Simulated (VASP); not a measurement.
# Ge (Fd-3m) in VASP: a series of runs, part 2 of 2

VASP 6.6.1. Earlier steps stand in the parts before.

## (3) Single point, r2SCAN

POSCAR reads:

```
Ge
1.0
    0.0000000000      2.7976989166      2.7976989166
    2.7976989166      0.0000000000      2.7976989166
    2.7976989166      2.7976989166      0.0000000000
Ge
2
Direct
    0.0000000000      0.0000000000      0.0000000000
    0.2500000000      0.2500000000      0.2500000000
```

INCAR.step1 reads:

```
PREC = Accurate
ENCUT = 550
ISMEAR = 0
SIGMA = 0.01
LREAL = False
LASPH = True
NELM = 120
NBANDS = 21
GGA = PE
ALGO = Normal
EDIFF = 1E-5
LWAVE = True
LCHARG = False
GGA_COMPAT = False
```

INCAR.step2 reads:

```
PREC = Accurate
ENCUT = 550
EDIFF = 1E-6
ISMEAR = 0
SIGMA = 0.01
LREAL = False
LASPH = True
NELM = 120
ALGO = Normal
ISIF = 2
LWAVE = False
LCHARG = False
METAGGA = R2SCAN
LMIXTAU = True
NBANDS = 21
ISTART = 1
GGA_COMPAT = False
```

KPOINTS reads:

```
regular mesh
0
Gamma
  8 8 8
```

Potentials or basis: VASP PAW PBE potentials, release 64 (Ge_d).

Command:

```
$ cat potpaw_PBE.64/Ge_d/POTCAR > POTCAR
$ cp INCAR.step1 INCAR
$ mpirun -np 1 vasp_std > vasp.out
$ cp INCAR.step2 INCAR
$ mpirun -np 1 vasp_std > vasp.out
```

OUTCAR:

```text
PREC = Accurate
   ENCUT = 550
   EDIFF = 1E-6
   ISMEAR = 0
   LREAL = False
   LASPH = True
   NELM = 120
   ISIF = 2
   METAGGA = R2SCAN
   ISTART = 1

 ion  position               nearest neighbor table
   1  0.000  0.000  0.000-   2 2.42   2 2.42   2 2.42   2 2.42
   2  0.250  0.250  0.250-   1 2.42   1 2.42   1 2.42   1 2.42

  LATTYP: Found a face centered cubic cell.
 ALAT       =     5.5953978332

  Lattice vectors:

 A1 = (   0.0000000000,   2.7976989166,   2.7976989166)
[... 764 lines left out ...]
------------------------ aborting loop because EDIFF is reached ----------------------------------------

  FORCE on cell =-STRESS in cart. coord.  units (eV):
  Direction    XX          YY          ZZ          XY          YZ          ZX
  --------------------------------------------------------------------------------------
  -------------------------------------------------------------------------------------
  Total        0.9363651      0.9363651      0.9363651      0.0000000      0.0000000      0.0000000
  in kB       34.2549122     34.2549122     34.2549122      0.0000000      0.0000000      0.0000000
  external PRESSURE =      34.2549122 kB  Pullay stress =       0.0000000 kB

 VOLUME and BASIS-vectors are now :
 -----------------------------------------------------------------------------
  energy-cutoff  :      550.00
  volume of cell :       43.80
      direct lattice vectors                 reciprocal lattice vectors
     0.000000000  2.797698917  2.797698917    -0.178718302  0.178718302  0.178718302
     2.797698917  0.000000000  2.797698917     0.178718302 -0.178718302  0.178718302
     2.797698917  2.797698917  0.000000000     0.178718302  0.178718302 -0.178718302

 POSITION                                       TOTAL-FORCE (eV/Angst)
 -----------------------------------------------------------------------------------
      0.00000      0.00000      0.00000         0.000000      0.000000      0.000000
      1.39885      1.39885      1.39885        -0.000000     -0.000000     -0.000000
 -----------------------------------------------------------------------------------
    total drift:                                0.000000     -0.000000      0.000000

  FREE ENERGIE OF THE ION-ELECTRON SYSTEM (eV)
  ---------------------------------------------------
  free  energy   TOTEN  =       -27.7166741132 eV

  energy  without entropy=      -27.7166741132  energy(sigma->0) =      -27.71667411
```

OUTCAR.step1:

```text
PREC = Accurate
   ENCUT = 550
   ISMEAR = 0
   LREAL = False
   LASPH = True
[... 799 lines left out ...]
      0.00000      0.00000      0.00000        -0.000000      0.000000      0.000000
      1.39885      1.39885      1.39885         0.000000     -0.000000     -0.000000
 -----------------------------------------------------------------------------------
    total drift:                                0.000000      0.000000      0.000000

  FREE ENERGIE OF THE ION-ELECTRON SYSTEM (eV)
  ---------------------------------------------------
  free  energy   TOTEN  =        -8.9538962080 eV

  energy  without entropy=       -8.9538962080  energy(sigma->0) =       -8.95389621
```

OSZICAR.step1:

```text
N       E                     dE             d eps       ncg     rms          rms(c)
DAV:   1     0.188701554616E+03    0.18870E+03   -0.14994E+04  1402   0.380E+03
DAV:   2     0.186361871273E+02   -0.17007E+03   -0.16469E+03  1223   0.640E+02
DAV:   3    -0.816107634394E+01   -0.26797E+02   -0.26577E+02  1423   0.144E+02
DAV:   4    -0.903888752676E+01   -0.87781E+00   -0.87742E+00  1358   0.306E+01
DAV:   5    -0.905300750242E+01   -0.14120E-01   -0.14120E-01  1388   0.427E+00    0.336E+00
DAV:   6    -0.898641575527E+01    0.66592E-01   -0.23152E-02  1381   0.140E+00    0.199E+00
DAV:   7    -0.895196704500E+01    0.34449E-01   -0.52949E-02  1433   0.198E+00    0.150E-01
DAV:   8    -0.895374373835E+01   -0.17767E-02   -0.60285E-03  1348   0.895E-01    0.439E-02
DAV:   9    -0.895388210845E+01   -0.13837E-03   -0.20348E-04  1407   0.187E-01    0.154E-02
DAV:  10    -0.895389460558E+01   -0.12497E-04   -0.28207E-05  1136   0.688E-02    0.641E-03
DAV:  11    -0.895389620796E+01   -0.16024E-05   -0.65688E-06   937   0.428E-02
   1 F= -.89538962E+01 E0= -.89538962E+01  d E =-.691843E-52
```

Wall time 70 s (1 thread of Intel Xeon 8481C, shared host); peak memory 0.18 GiB.

Results:

```yaml
Free_energy: -27.7167 eV
Pressure: 3.4 GPa
Band_gap_on_the_k_mesh: 0.56 eV (least direct gap 0.73 eV)
```

Caveat: the cell stands under pressure; the PAW data sets were made with another functional, which shifts forces and pressure a little.

## (4) Relaxation of cell and atoms, LDA, target pressure 1 GPa, at which the enthalpy is minimised

This run uses another cell than the first one, of 22.21 Å³/atom.

INCAR reads:

```
PREC = Accurate
ENCUT = 500
EDIFF = 1E-7
ISMEAR = 0
SIGMA = 0.01
LREAL = False
LASPH = True
NELM = 120
ALGO = Normal
ISIF = 3
LWAVE = False
LCHARG = False
IBRION = 2
NSW = 80
EDIFFG = -0.003
PSTRESS = 10.0
GGA_COMPAT = False
NELMIN = 4
```

KPOINTS reads:

```
Automatic mesh
0
Gamma
  10 10 10
```

POSCAR reads:

```
Ge
1.0
    0.0000000000      2.8108950245      2.8108950245
    2.8108950245      0.0000000000      2.8108950245
    2.8108950245      2.8108950245      0.0000000000
Ge
2
Direct
    0.0000000000      0.0000000000      0.0000000000
    0.2500000000      0.2500000000      0.2500000000
```

Potentials or basis: VASP PAW LDA potentials, release 64 (Ge_d).

Command:

```
$ cat potpaw_LDA.64/Ge_d/POTCAR > POTCAR
$ mpirun -np 1 vasp_std > vasp.out
```

Run time: 1.9 min. Hardware: 1 thread of Intel Xeon 8481C, shared host; peak memory 0.16 GiB.

It converged, with:

- Free energy: -10.3866 eV
- Relaxed volume: 21.93 Å³/atom
- Relaxed cell: a = 3.958 Å, b = 3.958 Å, c = 3.958 Å, α = 60.00°, β = 60.00°, γ = 60.00°
- Space group after relaxing (to 0.1 Å): Fd-3m (No. 227)
- Energy change on relaxing (the run minimises the enthalpy): +0.9 meV/atom
- Ionic steps: 6
- Pressure after relaxing: 1.0 GPa
- Band gap on the k mesh: 0.15 eV

The path:
```
step  energy change (eV)  largest force (eV/Å)  pressure (GPa)  volume (Å³)
   1              0.0000                0.0000            0.00        44.42
   2              0.0043                0.0000            1.60        43.54
   3              0.0018                0.0000            1.03        43.86
   4              0.0017                0.0000            0.93        43.87
   5              0.0017                0.0000            0.95        43.87
   6              0.0017                0.0000            1.01        43.86
```

Final structure:
```cif
data_structure
_symmetry_space_group_name_H-M 'P 1'
_symmetry_Int_Tables_number 1
_cell_length_a 3.9584
_cell_length_b 3.9584
_cell_length_c 3.9584
_cell_angle_alpha 60.000
_cell_angle_beta 60.000
_cell_angle_gamma 60.000
_cell_volume 43.86
loop_
_atom_site_label
_atom_site_type_symbol
_atom_site_fract_x
_atom_site_fract_y
_atom_site_fract_z
_atom_site_occupancy
Ge1 Ge 0.00000 0.00000 0.00000 1
Ge2 Ge 0.25000 0.25000 0.25000 1
```

Levels at points of the mesh, in eV from the valence-band top:
```
           k point  band 12  band 13  band 14  band 15  band 16  band 17
(0.00, 0.00, 0.00)     0.00     0.00     0.00     0.15     2.54     2.54
(0.50, 0.00, 0.00)    -7.79    -1.45    -1.45     0.17     3.74     3.74
(0.50, 0.50, 0.00)    -9.05    -3.19    -3.19     0.63     0.63     9.68
```

Caveat: the cell is relaxed towards a set pressure, so the run minimises the enthalpy, not the energy.

## (5) Summary

```tsv
task	level	potentials or basis	cell	k mesh	cutoff (eV)	gap on the mesh (eV)	pressure (GPa)
single point	LDA	VASP PAW LDA potentials, release 64 (Ge_d)	a = 3.957 Å, angles 60.0°, 2 atoms	10 × 10 × 10	500	0.16	1.2
single point	r2SCAN	VASP PAW PBE potentials, release 64 (Ge_d)	a = 3.957 Å, angles 60.0°, 2 atoms	8 × 8 × 8	550	0.56	3.4
relaxation of cell and atoms	LDA	VASP PAW LDA potentials, release 64 (Ge_d)	relaxed to 1 GPa from a = 3.975 Å, angles 60.0°, 2 atoms	10 × 10 × 10	500	0.15	1.0
```

Alike in all rows: no spin polarisation; smearing gaussian 0.01 eV.

Caveats: the cell stands under pressure (at least some runs); the PAW data sets were made with another functional, which shifts forces and pressure a little (at least some runs); the cell is relaxed towards a set pressure, so the run minimises the enthalpy, not the energy (at least some runs).

Absolute energies hang on the potentials; compare differences alone.
